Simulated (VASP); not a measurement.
# PmS (F-43m) in VASP: single point with PBE

Aim: the single point of PmS with PBE.

Program: VASP 6.6.1. These are calculated values, not measurements. Logs are shortened: lines on timing, memory, paths and dates and some standing lists are left out, and cuts for length are marked.

**1. The cell of the first run**

Symmetry: F-43m, No. 216, cubic system. Conventional cell: a = 6.162 Å, b = 6.162 Å, c = 6.162 Å, α = 90.00°, β = 90.00°, γ = 90.00°. Within 3.5 Å of Pm (site symmetry -43m) lie 4 S at 2.67 Å. Within 3.5 Å of S (site symmetry -43m) lie 4 Pm at 2.67 Å.

**2. Single point, PBE, collinear spin, ferromagnetic start**

INCAR reads:

```
PREC     = Accurate       # precision mode
ENCUT    = 600            # plane-wave cutoff, eV
EDIFF    = 1E-6           # SCF threshold, eV
ISMEAR   = -1             # smearing method
SIGMA    = 0.05           # smearing width, eV
LREAL    = F              # projectors in reciprocal space
LASPH    = T              # aspherical terms in the spheres
NELM     = 200            # most SCF steps
ALGO     = Normal         # electronic algorithm
ISIF     = 2              # what is computed and relaxed
LWAVE    = F              # write WAVECAR
LCHARG   = T              # write CHGCAR
ISPIN    = 2              # spin polarisation
MAGMOM   = 4 0            # initial moments
LORBIT   = 11             # projections on sites
LMAXMIX  = 6              # l up to which the mixer works
GGA      = PE             # functional
LELF     = T              # ELF
LVHAR    = T            
NBANDS   = 22             # bands
GGA_COMPAT= F
```

KPOINTS reads:

```
regular mesh
0
Gamma
  8 8 8
```

POSCAR reads:

```
PmS
1.0
    0.0000000000      3.0811515100      3.0811515100
    3.0811515100      0.0000000000      3.0811515100
    3.0811515100      3.0811515100      0.0000000000
Pm S
1 1
Direct
    0.0000000000      0.0000000000      0.0000000000
    0.2500000000      0.2500000000      0.2500000000
```

Potentials or basis: VASP PAW PBE potentials, release 64 (Pm, S).

The run is started by

```sh
$ cat potpaw_PBE.64/Pm/POTCAR potpaw_PBE.64/S/POTCAR > POTCAR
$ mpirun -np 1 vasp_std > vasp.out
```

OUTCAR:

```text
PREC = Accurate
   ENCUT = 600
   EDIFF = 1E-6
   ISMEAR = -1
   LREAL = F
   LASPH = T
   NELM = 200
   ISIF = 2
   ISPIN = 2
   LORBIT = 11
   GGA = PE

 ion  position               nearest neighbor table
   1  0.000  0.000  0.000-   2 2.67   2 2.67   2 2.67   2 2.67
   2  0.250  0.250  0.250-   1 2.67   1 2.67   1 2.67   1 2.67

  LATTYP: Found a face centered cubic cell.
 ALAT       =     6.1623030200

  Lattice vectors:

 A1 = (   0.0000000000,   3.0811515100,   3.0811515100)
 A2 = (   3.0811515100,   0.0000000000,   3.0811515100)
 A3 = (   3.0811515100,   3.0811515100,   0.0000000000)

Analysis of symmetry for initial positions (statically):
=====================================================================
 Subroutine PRICEL returns:
 Original cell was already a primitive cell.

 Routine SETGRP: Setting up the symmetry group for a
 face centered cubic supercell.

 Subroutine GETGRP returns: Found 24 space group operations
 (whereof 24 operations were pure point group operations)
 out of a pool of 48 trial point group operations.

The static configuration has the point symmetry T_d .

Analysis of symmetry for dynamics (positions and initial velocities):
=====================================================================
 Subroutine PRICEL returns:
 Original cell was already a primitive cell.

 Routine SETGRP: Setting up the symmetry group for a
 face centered cubic supercell.

 Subroutine GETGRP returns: Found 24 space group operations
 (whereof 24 operations were pure point group operations)
 out of a pool of 48 trial point group operations.

The dynamic configuration has the point symmetry T_d .

Analysis of structural, dynamic, and magnetic symmetry:
=====================================================================
 Subroutine PRICEL returns:
 Original cell was already a primitive cell.

 Routine SETGRP: Setting up the symmetry group for a
 face centered cubic supercell.

 Subroutine GETGRP returns: Found 24 space group operations
 (whereof 24 operations were pure point group operations)
 out of a pool of 48 trial point group operations.

The overall configuration has the point symmetry T_d .

 Subroutine INISYM returns: Found 24 space group operations
 (whereof 24 operations are pure point group operations),
 and found     1 'primitive' translations

----------------------------------------------------------------------------------------

                                     Primitive cell

  volume of cell :      58.5018

  direct lattice vectors                    reciprocal lattice vectors
     0.000000000  3.081151510  3.081151510    -0.162276992  0.162276992  0.162276992
     3.081151510  0.000000000  3.081151510     0.162276992 -0.162276992  0.162276992
     3.081151510  3.081151510  0.000000000     0.162276992  0.162276992 -0.162276992

  length of vectors
     4.357406253  4.357406253  4.357406253     0.281071996  0.281071996  0.281071996

  position of ions in fractional coordinates (direct lattice)
     0.000000000  0.000000000  0.000000000
     0.250000000  0.250000000  0.250000000

  ion indices of the primitive-cell ions
   primitive index   ion index
                 1           1
                 2           2

----------------------------------------------------------------------------------------

 KPOINTS: regular mesh

Automatic generation of k-mesh.
 Grid dimensions read from file:
 generate k-points for:    8    8    8

 Generating k-lattice:

  Cartesian coordinates                     Fractional coordinates (reciprocal lattice)
    -0.020284624  0.020284624  0.020284624     0.125000000  0.000000000  0.000000000
     0.020284624 -0.020284624  0.020284624     0.000000000  0.125000000  0.000000000
     0.020284624  0.020284624 -0.020284624     0.000000000  0.000000000  0.125000000

  Length of vectors
     0.035133999  0.035133999  0.035133999

  Shift w.r.t. Gamma in fractional coordinates (k-lattice)
     0.000000000  0.000000000  0.000000000

 Subroutine IBZKPT returns following result:
 ===========================================

 Found     29 irreducible k-points:

 Following reciprocal coordinates:
            Coordinates               Weight
  0.000000  0.000000  0.000000      1.000000
  0.125000  0.000000  0.000000      8.000000
  0.250000  0.000000  0.000000      8.000000
  0.375000  0.000000  0.000000      8.000000
  0.500000  0.000000  0.000000      4.000000
  0.125000  0.125000  0.000000      6.000000
[... 16 lines left out ...]
  0.500000  0.250000  0.125000     48.000000
 -0.375000  0.250000  0.125000     24.000000
 [... further k-points ...]
   k-points           NKPTS =     29   k-points in BZ     NKDIM =     29   number of bands    NBANDS=     22
   number of dos      NEDOS =    301   number of ions     NIONS =      2
   total plane-waves  NPLWV =  46656
   dimension x,y,z NGX =    36 NGY =   36 NGZ =   36
   dimension x,y,z NGXF=    72 NGYF=   72 NGZF=   72
   ions per type =               1   1
   NGX,Y,Z   is equivalent  to a cutoff of  13.73, 13.73, 13.73 a.u.
   NGXF,Y,Z  is equivalent  to a cutoff of  27.47, 27.47, 27.47 a.u.
 SYSTEM =  unknown system
   PREC   = accura    normal or accurate (medium, high low for compatibility)
   ISTART =      0    job   : 0-new  1-cont  2-samecut
   ICHARG =      2    charge: 1-file 2-atom 10-const
   ISPIN  =      2    spin polarized calculation?
   LNONCOLLINEAR =      F non collinear calculations
   LSORBIT =      F    spin-orbit coupling
   LASPH  =      T    aspherical Exc in radial PAW
   ENCUT  =  600.0 eV  44.10 Ry    6.64 a.u.   8.70  8.70  8.70*2*pi/ulx,y,z
   NELM   =    200;   NELMIN=  2; NELMDL= -5     # of ELM steps
   EDIFF  = 0.1E-05   stopping-criterion for ELM
   LREAL  =      F    real-space projection
   EDIFFG = 0.1E-04   stopping-criterion for IOM
   NSW    =      0    number of steps for IOM
   IBRION =     -1    ionic relax: 0-MD 1-quasi-New 2-CG
   NFREE  =      0    steps in history (QN), initial steepest desc. (CG)
   ISIF   =      2    stress and relaxation
   ISYM   =      2    0-nonsym 1-usesym 2-fastsym
   POTIM  = 0.5000    time-step for ionic-motion
   TEBEG  =    0.0;   TEEND  =   0.0 temperature during run
   PSTRESS=    0.0 pullay stress
   NELECT =      21.0000    total number of electrons
   NUPDOWN=      -1.0000    fix difference up-down
   EMIN   =  10.00;   EMAX   =-10.00  energy-range for DOS
   EFERMI =   0.00;   METHOD = LEGACY
   ISMEAR =    -1;   SIGMA  =   0.05  broadening in eV -4-tet -1-fermi 0-gaus
   EFERMI_NEDOS =   21; number of points for ismear=-14 and -15
   IALGO  =     38    algorithm
   IMIX   =      4    mixing-type and parameters
     AMIX     =   0.40;   BMIX     =  1.00
     AMIX_MAG =   1.60;   BMIX_MAG =  1.00
  volume/ion in A,a.u.               =      29.25       197.39
  Fermi-wavevector in a.u.,A,eV,Ry     =   1.163478  2.198655 18.417952  1.353681
  Thomas-Fermi vector in A             =   2.300027
   LORBIT       =     11    0 simple, 1 ext, 2 COOP (PROOUT), +10 PAW based schemes
   GGA     = PE    functional components
   LHFCALC =     F    Hartree Fock is set to
   AEXX    =    0.0000 exact exchange contribution
   IVDW    =     0    specifies the selected vdW correction
   LEPSILON=     F    determine dielectric tensor
   LRPA    =     F    only Hartree local field effects (RPA)
 spin polarized calculation
  energy-cutoff  :      600.00
  volume of cell :       58.50
 maximum number of plane-waves:      1964
   NGX = 17   NGY = 17   NGZ = 17

 number of electron      21.0000002 magnetization       4.9998722

 Free energy of the ion-electron system (eV)
  ---------------------------------------------------
  ext. energy  EPLUGINS =         0.00000000
  ---------------------------------------------------
  free energy    TOTEN  =       -15.20962363 eV

  energy without entropy =      -15.11586409  energy(sigma->0) =      -15.16274386

 E-fermi :   5.3561     XC(G=0):  -9.0418

 val. band max:        5.3547424660   @ k =   0.3750   0.0000   0.0000
 cond. band min:       5.3594481828   @ k =   0.3750   0.2500   0.1250
 fundamental gap:      0.0047057168
 Fermi energy:         5.3560855033

 spin component 1

 k-point     1 :       0.0000    0.0000    0.0000
  band No.  band energies     occupation
      1     -33.3687      1.00000
      2     -13.8205      1.00000
      3     -13.8205      1.00000
      4     -13.8205      1.00000
      5      -8.1708      1.00000
      6       1.0586      1.00000
[... 14 lines left out ...]
     21      10.6373      0.00000
     22      14.0759      0.00000

 k-point     2 :       0.1250    0.0000    0.0000
  band No.  band energies     occupation
      1     -33.3663      1.00000
      2     -13.8938      1.00000
      3     -13.8275      1.00000
      4     -13.8275      1.00000
      5      -8.0619      1.00000
      6       0.9483      1.00000
[... 14 lines left out ...]
     21      10.9457      0.00000
     22      12.8155      0.00000

 k-point     3 :       0.2500    0.0000    0.0000
  band No.  band energies     occupation
      1     -33.3605      1.00000
      2     -14.0604      1.00000
      3     -13.8444      1.00000
      4     -13.8444      1.00000
      5      -7.8172      1.00000
      6       0.8512      1.00000
[... 14 lines left out ...]
     21      10.9739      0.00000
     22      11.0931      0.00000
[... 476 lines left out ...]
 k-point    23 :       0.5000    0.2500    0.1250
  band No.  band energies     occupation
      1     -33.3514      1.00000
      2     -14.2161      1.00000
      3     -13.9443      1.00000
      4     -13.8846      1.00000
      5      -7.4583      1.00000
      6       0.8788      1.00000
[... 14 lines left out ...]
     21      10.8417      0.00000
     22      12.2027      0.00000

 k-point    24 :      -0.3750    0.2500    0.1250
  band No.  band energies     occupation
      1     -33.3495      1.00000
      2     -14.2531      1.00000
      3     -13.9585      1.00000
      4     -13.8942      1.00000
      5      -7.3882      1.00000
      6       1.0993      1.00000
[... 14 lines left out ...]
     21      10.5663      0.00000
     22      13.0300      0.00000

 [... further k-points ...]

 spin component 2

 k-point     1 :       0.0000    0.0000    0.0000
  band No.  band energies     occupation
      1     -31.2470      1.00000
      2     -12.2732      1.00000
      3     -12.2732      1.00000
      4     -12.2732      1.00000
      5      -8.1350      1.00000
      6       1.2646      1.00000
[... 14 lines left out ...]
     21      11.4427      0.00000
     22      14.6695      0.00000

 k-point     2 :       0.1250    0.0000    0.0000
  band No.  band energies     occupation
      1     -31.2440      1.00000
      2     -12.3798      1.00000
      3     -12.2818      1.00000
      4     -12.2818      1.00000
      5      -7.9987      1.00000
      6       1.1878      1.00000
[... 14 lines left out ...]
     21      11.7465      0.00000
     22      13.4835      0.00000

 k-point     3 :       0.2500    0.0000    0.0000
  band No.  band energies     occupation
      1     -31.2366      1.00000
      2     -12.6124      1.00000
      3     -12.3025      1.00000
      4     -12.3025      1.00000
      5      -7.7026      1.00000
      6       1.1356      1.00000
[... 14 lines left out ...]
     21      11.8084      0.00000
     22      11.8400      0.00000
[... 476 lines left out ...]
 k-point    23 :       0.5000    0.2500    0.1250
  band No.  band energies     occupation
      1     -31.2250      1.00000
      2     -12.8334      1.00000
      3     -12.4246      1.00000
      4     -12.3521      1.00000
      5      -7.2789      1.00000
      6       1.1323      1.00000
[... 14 lines left out ...]
     21      11.7128      0.00000
     22      12.9651      0.00000

 k-point    24 :      -0.3750    0.2500    0.1250
  band No.  band energies     occupation
      1     -31.2225      1.00000
      2     -12.8831      1.00000
      3     -12.4419      1.00000
      4     -12.3638      1.00000
      5      -7.1978      1.00000
      6       1.3502      1.00000
[... 14 lines left out ...]
     21      11.3983      0.00000
     22      13.8096      0.00000

 [... further k-points ...]

------------------------ aborting loop because EDIFF is reached ----------------------------------------

  FORCE on cell =-STRESS in cart. coord.  units (eV):
  Direction    XX          YY          ZZ          XY          YZ          ZX
  --------------------------------------------------------------------------------------
  -------------------------------------------------------------------------------------
  Total        2.6394967      2.6394967      2.6394967     -0.0000000     -0.0000000      0.0000000
  in kB       72.2873897     72.2873897     72.2873897     -0.0000000     -0.0000000      0.0000000
  external PRESSURE =      72.2873897 kB  Pullay stress =       0.0000000 kB

 VOLUME and BASIS-vectors are now :
 -----------------------------------------------------------------------------
  energy-cutoff  :      600.00
  volume of cell :       58.50
      direct lattice vectors                 reciprocal lattice vectors
     0.000000000  3.081151510  3.081151510    -0.162276992  0.162276992  0.162276992
     3.081151510  0.000000000  3.081151510     0.162276992 -0.162276992  0.162276992
     3.081151510  3.081151510  0.000000000     0.162276992  0.162276992 -0.162276992

 POSITION                                       TOTAL-FORCE (eV/Angst)
 -----------------------------------------------------------------------------------
      0.00000      0.00000      0.00000        -0.000000     -0.000000     -0.000000
      1.54058      1.54058      1.54058         0.000000      0.000000      0.000000
 -----------------------------------------------------------------------------------
    total drift:                                0.000000      0.000000     -0.000000

  FREE ENERGIE OF THE ION-ELECTRON SYSTEM (eV)
  ---------------------------------------------------
  free  energy   TOTEN  =       -15.2096236320 eV

  energy  without entropy=      -15.1158640945  energy(sigma->0) =      -15.16274386

 total charge

# of ion       s       p       d       f       tot
--------------------------------------------------
    1        2.013   5.562   0.459   4.439  12.473
    2        1.331   2.501   0.000   0.000   3.832
--------------------------------------------------
tot          3.343   8.064   0.459   4.439  16.305

 magnetization (x)

# of ion       s       p       d       f       tot
--------------------------------------------------
    1       -0.013   0.016   0.117   4.376   4.497
    2       -0.005  -0.054   0.000   0.000  -0.059
--------------------------------------------------
tot         -0.017  -0.038   0.117   4.376   4.438
```

It took 2.2 min on 1 thread of Intel Xeon (Emerald Rapids), shared host; peak memory 0.29 GiB.

What came out:

```yaml
Free_energy: -15.2096 eV
Pressure: 7.2 GPa
Band_gap_on_the_k_mesh: zero (filled and empty bands overlap)
Net_moment: 5.00 μB per cell
Site_moments: Pm +4.50; S -0.06 μB
Valence_electrons_inside_the_program's_atomic_spheres: Pm 12.47; S 3.83
```

Caveat: the magnetic or orbital state may not be the lowest; the cell stands under pressure; spin-orbit coupling is left out, which moves the levels of the heavy elements; semilocal functionals describe open f shells poorly, which spoils levels, moments and volumes. The state reached can hang on the start; a lower one may exist.
